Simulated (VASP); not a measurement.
SiO2:

```xyz
6
Lattice="4.1773 0.0000 0.0000 0.0000 4.1773 0.0000 0.0000 0.0000 2.6652" Properties=species:S:1:pos:R:3 pbc="T T T"
Si    0.0000    0.0000    0.0000
Si    2.0886    2.0886    1.3326
O     1.2778    1.2778    0.0000
O     0.8108    3.3665    1.3326
O     2.8995    2.8995    0.0000
O     3.3665    0.8108    1.3326
```

Base run:

```yaml
Program: VASP 6.6.1
Functional: BLYP
Potentials_or_basis: VASP PAW PBE potentials, release 64 (Si, O)
Cutoff: 600 eV
k_mesh: 6 × 6 × 8
Occupations: gaussian, width 0.01 eV
Spin: no spin polarisation
```

Its results: band gap on the k mesh 5.79 eV; pressure 17.8 GPa; largest force 0.109 eV/Å.

Q: The run is repeated on the same cell with these changes: functional from BLYP to RPBE. What comes out?

A: Band gap on the k mesh 5.71 eV; pressure 15.9 GPa; largest force 0.132 eV/Å.

Caveats: the cell stands under pressure; the PAW data sets were made with another functional, which shifts forces and pressure a little.

A k mesh can miss the band edges.

Wall time of the runs with 6 atoms in the input: RPBE single point, 66 s on one MPI rank of Intel Xeon 8481C; BLYP single point, 80 s on one MPI rank of Intel Xeon (Emerald Rapids). Launch command: `mpirun -np 1 vasp_std > vasp.out`. Each time covers all that its run computed. The hosts were shared, so the times are rough.
